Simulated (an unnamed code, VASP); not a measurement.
**Two plane-wave programs on GdN**

INCAR

```
SYSTEM = GdN
PREC = Accurate
ENCUT = 520
EDIFF = 1E-6
ISMEAR = 0
SIGMA = 0.05
LREAL = .FALSE.
LASPH = .TRUE.
NELM = 150
ALGO = Normal
ISIF = 2
LWAVE = .FALSE.
LCHARG = .FALSE.
ISPIN = 2
MAGMOM = 7.55 0
LORBIT = 11
LMAXMIX = 6
GGA = PE
NBANDS = 22
```

Contents of KPOINTS:

```
Automatic mesh
0
G
  12 12 12
  0 0 0
```

The input POSCAR:

```
GdN
1.0
    0.0000000000      2.4927984072      2.5675823594
    2.4927984072      0.0000000000      2.5675823594
    2.4927984072      2.4927984072      0.0000000000
Gd N
1 1
Direct
    0.5000000000      0.5000000000      0.5000000000
    0.0000000000      0.0000000000      0.0000000000
```

Input for the unnamed code:

```yaml
crystal:
  lattice:
    - [0.0, 2.4927984072, 2.5675823594]
    - [2.4927984072, 0.0, 2.5675823594]
    - [2.4927984072, 2.4927984072, 0.0]
  atoms:
    - { symbol: Gd, position: [0.5, 0.5, 0.5], spin: 7.55 }
    - { symbol: "N", position: [0.0, 0.0, 0.0] }
basis:
  ecutwfc: 420
  ecutrho_ratio: 4
kpoints:
  mp_grid: { grid: [12, 12, 12] }
hamiltonian:
  xc: pbe
scf:
  occupations: { method: gaussian, width: 0.05 }
output:
  forces: true
  stress: true
  eigenvalues: true
  populations: true
magnetization:
  spin_polarized: true
```

Change from the starting cell: strain e3 = +0.03, atoms carried along.

Alike in both runs: task single point; functional PBE; k mesh 12 × 12 × 12; occupations gaussian, width 0.05 eV; collinear spin.

|  | VASP | unnamed code |
| --- | --- | --- |
| version | VASP 6.6.1 | unnamed code |
| potentials or method | VASP PAW PBE potentials, release 64 (Gd, N) | scalar-relativistic, plane waves, PAW |
| plane-wave cutoff (eV) | 520 | 420 |
| valence electrons in the cell | 23 | 23 |

|  | VASP | unnamed code | unnamed code less VASP |
| --- | --- | --- | --- |
| gap on the k mesh at the Fermi level (eV) | none | none | - |
| pressure (GPa) | -3.8 | -4.0 | -0.12 |
| traceless stress, the component that is largest in VASP (GPa) | -3.25 | -3.22 | +0.027 |
| net moment per atom (μB) | 3.50 | 3.50 | 0.000 |
| size of the moment on the site where the two differ most (μB) | 6.80 | 6.87 | +0.063 |

Site moments also hang on the region over which each program counts them. A gap of «none» marks a metal or a gap that the smearing closes. With one functional, cell and mesh, what is left measures potentials, basis and numerics.

Spin-orbit coupling is off throughout.

Time and hardware:

|  | unnamed code | VASP |
| --- | --- | --- |
| wall time | 15 s | not given |
| run on | 2 threads | 1 core |
| processor | Intel Xeon Platinum 8259CL (Skylake/Cascade Lake) | Intel Xeon 6975P-C (Granite Rapids) |
| launch command | `dft run input.yaml --threads 2 --pin off --max-ram 3072MiB --backend cpu --events-out ev --progress --plain --runs-dir out` | `mpirun -np 1 vasp_std > vasp.out` |

Each time is that of a single run on a host shared with other jobs, which can slow it. A time includes anything else that the run computed. The unnamed code was a development build. These times show the scale of the cost.
